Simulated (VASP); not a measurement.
# Ba16Ti16O47 (a cell with a defect) in VASP: single point with PBE

Aim: the single point of Ba16Ti16O47 (a cell with a defect) with PBE.

Program: VASP 6.6.1. These are calculated values, not measurements. Logs are shortened: lines on timing, memory, paths and dates and some standing lists are left out, and cuts for length are marked.

**1. The cell of the first run**

The cell holds a defect, 79 atoms: a = 11.587 Å, b = 11.587 Å, c = 11.270 Å, α = 60.90°, β = 60.90°, γ = 58.20°.

**2. Single point, PBE**

Contents of INCAR:

```
SYSTEM = Ba16Ti16O47
PREC = Accurate ; ENCUT = 520
EDIFF = 1E-6 ; ISMEAR = -1
SIGMA = 0.01 ; LREAL = Auto
LASPH = .TRUE. ; NELM = 120
ALGO = Normal ; ISIF = 2
LWAVE = .FALSE. ; LCHARG = .FALSE.
GGA = PE ; NBANDS = 362
GGA_COMPAT = .FALSE.
```

Contents of KPOINTS:

```
regular mesh
0
G
  1 1 1
  0 0 0
```

Contents of POSCAR:

```
Ba16Ti16O47
1.0
    0.0000000000      7.9691230600      8.4107998800
    7.9691230600      0.0000000000      8.4107998800
    7.9691230600      7.9691230600      0.0000000000
Ba Ti O
16 16 47
Direct
    0.1458973719      0.1458470928      0.1086444247
    0.3973215978      0.3972972749      0.3483460123
    0.1459133332      0.1458824979      0.5996606397
    0.3972729936      0.3973065931      0.8572803167
    0.1505794338      0.6466477326      0.1014668959
    0.3991606186      0.9021222759      0.3493882788
    0.1429285276      0.6516846282      0.6027172667
    0.4003653679      0.8913884234      0.8541736434
    0.6466160896      0.1505629736      0.1014806836
    0.9021609688      0.3991410908      0.3493612729
    0.6518217028      0.1427523450      0.6027056271
    0.8914142882      0.4003585855      0.8541531444
    0.6506327949      0.6506441284      0.0979178707
    0.8986554144      0.8985676334      0.3533832021
    0.6506328022      0.6506781580      0.6008937136
    0.8986258970      0.8985592857      0.8494609528
    0.0268560930      0.0266790544      0.4733298474
    0.2762785138      0.2761582638      0.2238956967
    0.0161242567      0.0164187321      0.9836247596
    0.2491609456      0.2492145561      0.7508007579
    0.0278889321      0.5288513427      0.4711750751
    0.2768468706      0.7755940699      0.2244303918
    0.0280468086      0.5287081811      0.9721106252
    0.2770307394      0.7754095588      0.7231406199
    0.5288524040      0.0279062036      0.4713047272
    0.7755121573      0.2769083096      0.2246594274
    0.5287148897      0.0280840237      0.9719427233
    0.7752882874      0.2771051784      0.7229178204
    0.5344563018      0.5345732942      0.4654776837
    0.7794759838      0.7796433244      0.2203867593
    0.5268276152      0.5267044909      0.9733471109
    0.7762971969      0.7761331142      0.7238777083
    0.1393519923      0.3892110108      0.1099474397
    0.3892163330      0.1393224666      0.3615817236
    0.1393544915      0.3891720322      0.3616245657
    0.3892745841      0.1393113178      0.1099768078
    0.1351523486      0.1351064265      0.3649114787
    0.3846825421      0.3846635653      0.1154220988
    0.1488758581      0.3914086690      0.6086249500
    0.3916691960      0.1488037616      0.8512270248
    0.1489000110      0.3914744091      0.8512381550
    0.3915591633      0.1487924354      0.6085760185
    0.1403764618      0.1402929926      0.8597347987
    0.1400725145      0.8913049643      0.1087283054
    0.3885676174      0.6316759613      0.3683483553
    0.1398599664      0.8891403672      0.3607204951
    0.3896855648      0.6393124178      0.1108947216
    0.1354375275      0.6360629445      0.3639726819
    0.3851567735      0.8827919950      0.1172372690
    0.1398429669      0.8891570741      0.6103997456
    0.3896513469      0.6393421518      0.8602837255
    0.1399991732      0.8913714043      0.8601253410
    0.3885695948      0.6316958968      0.6116928101
    0.1354154881      0.6360897970      0.8646397266
    0.3851335583      0.8827986269      0.6149362624
    0.6393678863      0.3896240658      0.1108821512
    0.8892397937      0.1397487800      0.3606873909
    0.6319675711      0.3883446535      0.3682938367
    0.8914726841      0.1398937014      0.1086510273
    0.6361133160      0.1354061435      0.3639463828
    0.8828436861      0.3850697865      0.1172239105
    0.6319876818      0.3883238335      0.6116998148
    0.8915692189      0.1398030135      0.8602266473
    0.6393918034      0.3895743926      0.8603083025
    0.8892417471      0.1397240719      0.6104570141
    0.6361877663      0.1353591967      0.8646753662
    0.8828257963      0.3850395498      0.6149864944
    0.6428902722      0.8919204790      0.1081077166
    0.8920504072      0.6426880052      0.3573359862
    0.6428218500      0.8919402251      0.3572967300
    0.8920183001      0.6427257999      0.1080974160
    0.6407123666      0.6407190843      0.3593260250
    0.8916240584      0.8915638652      0.1084608794
    0.6384812551      0.8900833823      0.6108189473
    0.8900898725      0.6384446367      0.8607048048
    0.6385326560      0.8900485081      0.8607298349
    0.8901223488      0.6384037622      0.6108629478
    0.6351447382      0.6351149025      0.8649262486
    0.8847186841      0.8846206720      0.6153787693
```

Potentials or basis: VASP PAW PBE potentials, release 64 (Ba_sv, Ti_sv, O).

The run is started by

```bash
$ cat potpaw_PBE.64/Ba_sv/POTCAR potpaw_PBE.64/Ti_sv/POTCAR potpaw_PBE.64/O/POTCAR > POTCAR
$ mpirun -np 1 vasp_gam > vasp.out
```

OUTCAR:

```text
SYSTEM = Ba16Ti16O47
   PREC = Accurate
   ENCUT = 520
   EDIFF = 1E-6
   ISMEAR = -1
   LREAL = Auto
   LASPH = .TRUE.
   NELM = 120
   ISIF = 2
   GGA = PE

 ion  position               nearest neighbor table
   1  0.146  0.146  0.109-  37 2.77  33 2.79  36 2.79  61 2.84  49 2.84  43 2.87  41 2.91  40 2.91
                            57 2.95  46 2.95  59 2.98  44 2.98  20 3.35  17 3.42  22 3.47  26 3.47
   2  0.397  0.397  0.348-  47 2.78  56 2.78  38 2.78  45 2.78  58 2.78  48 2.83  60 2.83  42 2.95
                            39 2.95  35 2.97  34 2.97  18 3.44  25 3.46  21 3.46  31 3.52  26 3.55
   3  0.146  0.146  0.600-  37 2.77  35 2.79  34 2.79  67 2.84  55 2.84  43 2.87  39 2.91  42 2.91
                            65 2.95  50 2.95  63 2.99  52 2.99  20 3.35  17 3.42  24 3.47  28 3.47
   4  0.397  0.397  0.857-  38 2.78  51 2.78  64 2.78  53 2.78  62 2.78  54 2.83  66 2.83  41 2.95
                            40 2.95  33 2.97  36 2.97  18 3.44  27 3.46  23 3.46  31 3.52  28 3.55
   5  0.151  0.647  0.101-  51 2.78  47 2.78  38 2.81  52 2.81  44 2.81  48 2.82  54 2.82  73 2.84
                            69 2.98  71 2.98  33 3.01  35 3.01  19 3.46  21 3.46  23 3.46  18 3.47
   6  0.399  0.902  0.349-  36 2.76  34 2.76  68 2.81  70 2.81  37 2.81  49 2.82  55 2.82  72 2.84
                            46 3.02  50 3.03  45 3.10  53 3.10  29 3.44  17 3.49  24 3.50  22 3.50
   7  0.143  0.652  0.603-  46 2.78  50 2.78  79 2.78  45 2.78  53 2.78  48 2.83  54 2.83  39 2.95
                            41 2.95  77 2.97  75 2.97  32 3.44  23 3.46  21 3.46  17 3.52  24 3.55
   8  0.400  0.891  0.854-  78 2.77  74 2.79  76 2.79  55 2.84  49 2.84  43 2.87  42 2.91  40 2.91
                            51 2.95  47 2.95  52 2.98  44 2.99  20 3.35  31 3.42  22 3.47  24 3.47
   9  0.647  0.151  0.101-  64 2.78  56 2.78  38 2.80  63 2.81  59 2.81  66 2.82  60 2.82  73 2.84
[... 7 lines left out ...]
  13  0.651  0.651  0.098-  76 2.76  75 2.76  68 2.81  71 2.81  78 2.81  49 2.82  61 2.82  72 2.84
                            47 3.02  56 3.03  45 3.10  58 3.10  29 3.44  31 3.49  26 3.50  22 3.50
  14  0.899  0.899  0.353-  57 2.78  46 2.78  79 2.81  59 2.81  44 2.81  48 2.82  60 2.82  73 2.84
                            70 2.98  69 2.98  74 3.01  77 3.01  19 3.46  21 3.46  25 3.46  32 3.47
  15  0.651  0.651  0.601-  74 2.76  77 2.76  70 2.81  69 2.81  78 2.81  55 2.82  67 2.82  72 2.84
                            51 3.03  64 3.03  53 3.10  62 3.10  29 3.44  31 3.49  28 3.50  24 3.50
  16  0.899  0.899  0.849-  65 2.78  50 2.78  79 2.80  63 2.81  52 2.81  66 2.82  54 2.82  73 2.84
                            68 2.98  71 2.98  76 3.01  75 3.01  19 3.46  23 3.46  27 3.47  32 3.47
  17  0.027  0.027  0.473-  37 1.82  50 2.00  46 2.00  65 2.00  57 2.01  79 2.39   3 3.42   1 3.42
                             6 3.49  10 3.49   7 3.52  11 3.52  16 3.53  14 3.53
  18  0.276  0.276  0.224-  38 1.82  34 2.01  35 2.01  36 2.01  33 2.01  37 2.37   4 3.44   2 3.44
                             9 3.47   5 3.47   6 3.51  10 3.51   3 3.53   1 3.53
  19  0.016  0.016  0.984-  63 1.98  59 1.98  52 1.98  44 1.98  43 2.09  73 2.10   9 3.46  16 3.46
                            14 3.46   5 3.46  12 3.60   3 3.60   1 3.60   8 3.60
  20  0.249  0.249  0.751-  43 1.83  39 1.96  42 1.97  41 1.97  40 1.97   3 3.35  12 3.35   8 3.35
                             1 3.35   2 3.80   7 3.80  11 3.80   4 3.80
  21  0.028  0.529  0.471-  48 1.81  69 2.00  35 2.00  77 2.00  39 2.06  67 2.43   7 3.46   2 3.46
                             5 3.46  14 3.46  10 3.54  15 3.54   3 3.60  12 3.60
  22  0.277  0.776  0.224-  49 1.81  47 2.00  46 2.00  44 2.02  45 2.06  48 2.36   1 3.47   8 3.47
                            13 3.50   6 3.50   5 3.55  14 3.55   7 3.55   2 3.55
  23  0.028  0.529  0.972-  54 1.81  33 2.00  71 2.00  75 2.00  41 2.06  61 2.43   4 3.46   7 3.46
                             5 3.46  16 3.46  10 3.54  13 3.54   1 3.60  12 3.60
  24  0.277  0.775  0.723-  55 1.81  51 2.00  50 2.00  52 2.02  53 2.05  54 2.36   8 3.47   3 3.47
                            15 3.50   6 3.50   5 3.55   4 3.55  16 3.55   7 3.55
  25  0.529  0.028  0.471-  60 1.81  74 2.00  70 2.00  34 2.00  42 2.06  55 2.43  11 3.46   2 3.46
                            14 3.46   9 3.46  15 3.54   6 3.54   8 3.60   3 3.60
  26  0.776  0.277  0.225-  61 1.81  57 2.00  56 2.00  59 2.02  58 2.05  60 2.36   1 3.47  12 3.47
                            10 3.50  13 3.50  11 3.55  14 3.55   9 3.55   2 3.55
  27  0.529  0.028  0.972-  66 1.81  76 2.00  36 2.00  68 2.00  40 2.06  49 2.43   4 3.46  11 3.46
                            16 3.47   9 3.47  13 3.54   6 3.54   8 3.60   1 3.60
  28  0.775  0.277  0.723-  67 1.81  65 2.00  64 2.00  63 2.03  62 2.05  66 2.36  12 3.47   3 3.47
                            10 3.50  15 3.50   4 3.55  11 3.55  16 3.55   9 3.55
  29  0.534  0.535  0.465-  72 1.79  45 1.98  53 1.98  58 1.98  62 1.99   6 3.44  13 3.44  15 3.44
                            10 3.44   7 3.68   2 3.68   4 3.68  11 3.68
  30  0.779  0.780  0.220-  73 1.88  68 1.99  70 2.00  71 2.00  69 2.00  72 2.34   9 3.47  16 3.47
                            14 3.48   5 3.48  13 3.57   6 3.57  10 3.57  15 3.57
  31  0.527  0.527  0.973-  78 1.82  56 2.00  47 2.00  64 2.00  51 2.00  38 2.39  12 3.42   8 3.42
                            13 3.49  15 3.49   2 3.52   4 3.52   9 3.53   5 3.53
[... 312 lines left out ...]
   LSORBIT =      F    spin-orbit coupling
   LASPH  =      T    aspherical Exc in radial PAW
   ENCUT  =  520.0 eV  38.22 Ry    6.18 a.u.  21.54 21.54 20.95*2*pi/ulx,y,z
   NELM   =    120;   NELMIN=  2; NELMDL= -5     # of ELM steps
   EDIFF  = 0.1E-05   stopping-criterion for ELM
   LREAL  =      T    real-space projection
   EDIFFG = 0.1E-04   stopping-criterion for IOM
   NSW    =      0    number of steps for IOM
[... 5 lines left out ...]
   TEBEG  =    0.0;   TEEND  =   0.0 temperature during run
   PSTRESS=    0.0 pullay stress
   NELECT =     634.0000    total number of electrons
   NUPDOWN=      -1.0000    fix difference up-down
   EMIN   =  10.00;   EMAX   =-10.00  energy-range for DOS
   EFERMI =   0.00;   METHOD = LEGACY
   ISMEAR =    -1;   SIGMA  =   0.01  broadening in eV -4-tet -1-fermi 0-gaus
   EFERMI_NEDOS =   21; number of points for ismear=-14 and -15
   IALGO  =     38    algorithm
   IMIX   =      4    mixing-type and parameters
     AMIX     =   0.40;   BMIX     =  1.00
     AMIX_MAG =   1.60;   BMIX_MAG =  1.00
  volume/ion in A,a.u.               =      13.52        91.26
  Fermi-wavevector in a.u.,A,eV,Ry     =   1.375757  2.599804 25.751854  1.892708
  Thomas-Fermi vector in A             =   2.501064
   LORBIT       =      0    0 simple, 1 ext, 2 COOP (PROOUT), +10 PAW based schemes
   GGA     = PE    functional components
   LHFCALC =     F    Hartree Fock is set to
   AEXX    =    0.0000 exact exchange contribution
   IVDW    =     0    specifies the selected vdW correction
   LEPSILON=     F    determine dielectric tensor
   LRPA    =     F    only Hartree local field effects (RPA)
 non-spin polarized calculation
  energy-cutoff  :      520.00
  volume of cell :     1068.29
 maximum number of plane-waves:     14416
 NGX is ok and might be reduce to    90
   NGX = 43   NGY = 43   NGZ = 41

 number of electron     634.0000024 magnetization

 Free energy of the ion-electron system (eV)
  ---------------------------------------------------
  ext. energy  EPLUGINS =         0.00000000
  ---------------------------------------------------
  free energy    TOTEN  =      -629.24077568 eV

  energy without entropy =     -629.24042071  energy(sigma->0) =     -629.24059820

 E-fermi :   5.7639     XC(G=0): -10.9571

 val. band max:        5.6960843879   @ k =   0.0000   0.0000   0.0000
 cond. band min:       5.8316753986   @ k =   0.0000   0.0000   0.0000
 fundamental gap:      0.1355910108
 Fermi energy:         5.7638541979

 k-point     1 :       0.0000    0.0000    0.0000
  band No.  band energies     occupation
      1     -53.0360      2.00000
      2     -52.8497      2.00000
      3     -52.7165      2.00000
      4     -52.6941      2.00000
      5     -52.6941      2.00000
      6     -52.6935      2.00000
[... 321 lines left out ...]
    328       6.9096      0.00000
    329       6.9152      0.00000
 [bands above 329 left out]

------------------------ aborting loop because EDIFF is reached ----------------------------------------

  FORCE on cell =-STRESS in cart. coord.  units (eV):
  Direction    XX          YY          ZZ          XY          YZ          ZX
  --------------------------------------------------------------------------------------
  -------------------------------------------------------------------------------------
  Total       17.0618385     17.0637715     10.0978420     -0.0033161     -0.0785086     -0.0274475
  in kB       25.5886897     25.5915888     15.1443554     -0.0049733     -0.1177442     -0.0411648
  external PRESSURE =      22.1082113 kB  Pullay stress =       0.0000000 kB

 VOLUME and BASIS-vectors are now :
 -----------------------------------------------------------------------------
  energy-cutoff  :      520.00
  volume of cell :     1068.29
      direct lattice vectors                 reciprocal lattice vectors
     0.000000000  7.969123060  8.410799880    -0.062742161  0.062742161  0.059447378
     7.969123060  0.000000000  8.410799880     0.062742161 -0.062742161  0.059447378
     7.969123060  7.969123060  0.000000000     0.062742161  0.062742161 -0.059447378

 POSITION                                       TOTAL-FORCE (eV/Angst)
 -----------------------------------------------------------------------------------
      2.02807      2.02847      2.45380        -0.027070     -0.028461     -0.015768
      5.94212      5.94232      6.68338         0.031329      0.031120     -0.053281
      5.94133      5.94157      2.45424         0.030058      0.027948     -0.019814
      9.99796      9.99769      6.68305        -0.034043     -0.030951     -0.052741
      5.96182      2.00859      6.70532         0.004709     -0.006650     -0.041310
      9.97344      5.96528     10.94483        -0.016286      0.015276     -0.060449
[... 71 lines left out ...]
     11.95401     11.95425     10.68390        -0.001068     -0.001022      0.066291
     11.95368     11.95446     14.88156         0.001101      0.002513      0.076111
 -----------------------------------------------------------------------------------
    total drift:                               -0.025114     -0.011413     -0.074192

  FREE ENERGIE OF THE ION-ELECTRON SYSTEM (eV)
  ---------------------------------------------------
  free  energy   TOTEN  =      -629.2407756824 eV

  energy  without entropy=     -629.2404207078  energy(sigma->0) =     -629.24059820
```

Wall time 26 min (1 thread of Intel Xeon 8259CL, shared host); peak memory 1.3 GiB.

What came out:

```yaml
Free_energy: -629.2408 eV
Pressure: 2.2 GPa
Largest_force: 0.091 eV/Å
```

Forces in eV/Å, atoms in the order of the input:
```
Ba  -0.027 -0.028 -0.016
Ba   0.031  0.031 -0.053
Ba   0.030  0.028 -0.020
Ba  -0.034 -0.031 -0.053
Ba   0.005 -0.007 -0.041
Ba  -0.016  0.015 -0.060
Ba  -0.030  0.033 -0.052
Ba   0.028 -0.027 -0.018
Ba  -0.007  0.005 -0.040
Ba   0.017 -0.015 -0.061
Ba   0.036 -0.029 -0.052
Ba  -0.028  0.029 -0.020
Ba   0.016  0.017 -0.060
Ba  -0.004 -0.005 -0.040
Ba  -0.017 -0.014 -0.061
Ba   0.007  0.006 -0.041
Ti  -0.002 -0.005 -0.067
Ti  -0.005 -0.002 -0.091
Ti  -0.007 -0.007  0.016
Ti   0.007  0.006  0.063
Ti  -0.007  0.018 -0.080
Ti   0.000  0.015 -0.088
Ti  -0.024 -0.004 -0.076
Ti  -0.017  0.002 -0.086
Ti   0.015 -0.008 -0.080
Ti   0.013 -0.005 -0.085
Ti  -0.002 -0.021 -0.074
Ti   0.003 -0.012 -0.085
Ti  -0.002  0.003 -0.083
Ti  -0.002  0.000 -0.048
Ti  -0.005 -0.003 -0.066
Ti  -0.004  0.000 -0.090
O    0.001  0.000  0.031
O    0.003  0.002  0.031
O    0.001  0.003  0.031
O    0.000  0.000  0.030
O   -0.002  0.000  0.067
O    0.003  0.003  0.076
O    0.003 -0.011  0.005
O    0.000  0.009 -0.001
O    0.010  0.000  0.002
O   -0.013  0.004  0.004
O    0.001  0.002 -0.072
O    0.001  0.004  0.019
O    0.000 -0.008  0.039
O    0.000  0.000  0.033
O    0.002  0.001  0.032
O   -0.002 -0.005  0.070
O    0.000 -0.006  0.074
O    0.000  0.002  0.033
O   -0.001 -0.003  0.031
O   -0.002  0.001  0.020
O    0.011  0.000  0.036
O    0.004 -0.001  0.071
O    0.003  0.004  0.073
O    0.002  0.003  0.032
O    0.001  0.000  0.033
O   -0.006 -0.002  0.038
O    0.003  0.002  0.019
O   -0.006 -0.002  0.069
O   -0.004 -0.001  0.075
O    0.002  0.006  0.035
O    0.001 -0.002  0.019
O   -0.001 -0.001  0.032
O    0.001  0.000  0.033
O   -0.002  0.002  0.070
O    0.004  0.002  0.073
O    0.001  0.004  0.020
O    0.001 -0.004  0.021
O   -0.003  0.001  0.022
O    0.005 -0.001  0.022
O    0.001  0.001  0.083
O    0.004  0.004  0.020
O    0.002 -0.001  0.029
O   -0.001  0.002  0.029
O    0.001 -0.003  0.028
O    0.001  0.000  0.029
O   -0.001 -0.001  0.066
O    0.001  0.003  0.076
```

Caveat: the k points lie up to 0.67 Å⁻¹ apart; spin-orbit coupling is left out, which moves the levels of the heavy elements.
